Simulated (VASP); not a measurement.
Crystal: BaTiO3.

```
Ba Ti O
1.0
     2.82767   -4.89766    0.00000
     5.65534    0.00000    0.00000
     2.82767   -1.63255    4.63546
Ba Ti O
2 2 6
Direct
  0.91779 0.96775 0.97384
  0.57743 0.65456 0.34893
  0.85544 0.70465 0.78241
  0.22545 0.19420 0.34593
  0.10784 0.46592 0.94252
  0.52682 0.06235 0.36076
  0.62665 0.39895 0.01957
  0.86137 0.04878 0.56098
  0.50458 0.98890 0.05292
  0.81793 0.53523 0.54825
```

Base run:

- Program: VASP 6.6.1
- Functional: LDA
- Potentials or basis: VASP PAW LDA potentials, release 64 (Ba_sv, Ti_sv, O)
- Cutoff: 600 eV
- k mesh: 6 × 6 × 6
- Occupations: fermi-dirac, width 0.05 eV
- Spin: no spin polarisation
- Hubbard terms: Ti d U = 5.0 eV

Its results: band gap on the k mesh 0.68 eV (least direct gap 0.80 eV); pressure 71.4 GPa; largest force 25.495 eV/Å.

**Question.** The run is repeated on the same cell with these changes: hubbard terms from Ti d U = 5.0 eV to Ti d U = 4.0 eV. What comes out?

**Answer.** Band gap on the k mesh 0.64 eV (least direct gap 0.72 eV); pressure 70.4 GPa; largest force 25.439 eV/Å.

Caveats: atoms lie so close that the PAW spheres overlap strongly, which falsifies energies and pressures; spin-orbit coupling is left out, which moves the levels of the heavy elements; forces of over 1 eV/Å act on the atoms, so gaps and moduli don't describe the material at rest; the stress differs along the axes, from 65 to 78 GPa (at least some runs); the stress differs along the axes, from 65 to 77 GPa (at least some runs).

A k mesh can miss the band edges.

Timing: of two timed runs behind this (LDA+U single point; inputs of 10 atoms), the shorter needed 5.4 min of wall time and the longer 9.1 min, on 4 MPI ranks of Intel Xeon Platinum 8488C (Sapphire Rapids) or virtual AMD Turin. Launch command: `mpirun -np 4 vasp_std > vasp.out`. The hosts were shared, so the times are rough.
